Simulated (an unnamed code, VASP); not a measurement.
## Ta2Tl: VASP beside the unnamed code

File INCAR:

```
ALGO = Normal
EDIFF = 1E-7
EDIFFG = -0.005
ENCUT = 600
GGA = PS
IBRION = 2
ISIF = 3
ISMEAR = -1
LASPH = T
LCHARG = F
LREAL = F
LWAVE = F
NELM = 100
NSW = 70
PREC = Accurate
SIGMA = 0.05
```

The input KPOINTS:

```
k-points
0
Gamma
  7 7 7
```

File POSCAR:

```
Ta2Tl
1.0
    0.0000000000      3.9866993640      3.9866993640
    3.9866993640      0.0000000000      3.9866993640
    3.9866993640      3.9866993640      0.0000000000
Tl Ta
2 4
Direct
    0.1250000000      0.1250000000      0.1250000000
   -0.1250000000     -0.1250000000     -0.1250000000
    0.5000000000      0.5000000000      0.5000000000
    0.5000000000      0.5000000000      0.0000000000
    0.5000000000      0.0000000000      0.5000000000
    0.0000000000      0.5000000000      0.5000000000
```

Input for the unnamed code:

```yaml
crystal:
  lattice:
    - [0.0, 3.986699364, 3.986699364]
    - [3.986699364, 0.0, 3.986699364]
    - [3.986699364, 3.986699364, 0.0]
  atoms:
    - { symbol: Tl, position: [0.125, 0.125, 0.125] }
    - { symbol: Tl, position: [-0.125, -0.125, -0.125] }
    - { symbol: Ta, position: [0.5, 0.5, 0.5] }
    - { symbol: Ta, position: [0.5, 0.5, 0.0] }
    - { symbol: Ta, position: [0.5, 0.0, 0.5] }
    - { symbol: Ta, position: [0.0, 0.5, 0.5] }
kpoints:
  mp_grid: { grid: [7, 7, 7] }
scf:
  occupations: { method: fermi_dirac, width: 0.05 }
hamiltonian:
  xc: pbesol
  pseudopotentials: { kind: paw }
output:
  forces: true
  stress: true
relax:
  f_tol: 0.005
  max_steps: 50
  cell: {}
```

Alike in both runs: task relaxation of cell and atoms; functional PBEsol; k mesh 7 × 7 × 7; occupations fermi-dirac, width 0.05 eV; no spin polarisation.

|  | VASP | unnamed code |
| --- | --- | --- |
| version | VASP 6.6.1 | unnamed code |
| potentials or method | VASP PAW PBE potentials, release 64 (Tl_d, Ta_pv) | PAW with the unnamed code's default frozen-core files, scalar-relativistic |
| plane-wave cutoff (eV) | 600 | 420 |
| valence electrons in the cell | 70 | 78 |

The unnamed code gave:

| Property | Result |
| --- | --- |
| relaxed volume (Å³/atom) | 20.16 |
| relaxed length of the cell vector where the two differ most in proportion (Å) | 5.551 |

Task: Estimate VASP's values.

Result: Relaxed volume (Å³/atom): 20.17; relaxed length of the cell vector where the two differ most in proportion (Å): 5.552.

VASP's potentials were made for PBE, not for PBEsol. VASP's potentials hold 70 valence electrons a cell and the unnamed code's 78, so a difference there can come from the potentials and not from the codes.

Neither program's run includes spin-orbit coupling.

Time and hardware:

|  | VASP | unnamed code |
| --- | --- | --- |
| wall time | not given | 9 s |
| run on | 1 core | 2 threads |
| processor | Intel Xeon 6975P-C (Granite Rapids) | Intel Xeon 6975P-C (Granite Rapids) |
| launch command | `mpirun -np 1 vasp_std > vasp.out` | `dft run input.yaml --threads 2 --pin off --max-ram 5120MiB --backend cpu --events-out ev --progress --plain --runs-dir out` |

Each time is that of a single run on a host shared with other jobs, which can slow it. The unnamed code's time covers its whole relaxation, of 6 steps. The unnamed code was a development build.
